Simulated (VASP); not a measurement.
Wanted: the native input for a VASP 6.6.1 run.

| Quantity | Value |
| --- | --- |
| Task | single point |
| Functional | PBE |
| Potentials or basis | VASP PAW PBE potentials, release 64 (Sb) |
| Cutoff | 520 eV |
| k mesh | 39 × 39 × 39 |
| Occupations | fermi-dirac, width 0.0612256 eV |
| Spin | no spin polarisation |
| Dipole correction | no |
| Further INCAR settings | ALGO = Normal; EDIFF = 1e-07; NBANDS = 8 |

The structure of Sb lies in POSCAR:

```
Sb
1.0
    0.0000000000      2.4113816163      2.4113816163
    2.4113816163      0.0000000000      2.4113816163
    2.4113816163      2.4113816163      0.0000000000
Sb
1
Direct
    0.0000000000      0.0000000000      0.0000000000
```

This isn't the form of Sb at room conditions, which is rhombohedral.

The input as run:

INCAR

```
PREC = Accurate ; ENCUT = 520
EDIFF = 1E-7 ; ISMEAR = -1
SIGMA = 0.06122561905347299 ; LREAL = F
LASPH = T ; NELM = 100
ALGO = Normal ; ISIF = 2
LWAVE = F ; LCHARG = F
GGA = PE ; NBANDS = 8
```

KPOINTS

```
Automatic mesh
0
Gamma
  39 39 39
```

Potentials or basis: VASP PAW PBE potentials, release 64 (Sb).

Launch:

```bash
$ cat potpaw_PBE.64/Sb/POTCAR > POTCAR
$ mpirun -np 1 vasp_std > vasp.out
```

Results of the run:

* Pressure: -1.3 GPa
* Band gap on the k mesh: zero (an odd number of electrons rules out a gap without spin polarisation)

Caveat: spin-orbit coupling is left out, which moves the levels of the heavy elements; an odd number of electrons without spin polarisation forces a metal; a magnetic or distorted state may lie lower.

It took 110 s on 1 thread of Intel(R) Xeon(R) 6975P-C (Granite Rapids) (shared host), peak memory 0.43 GiB.
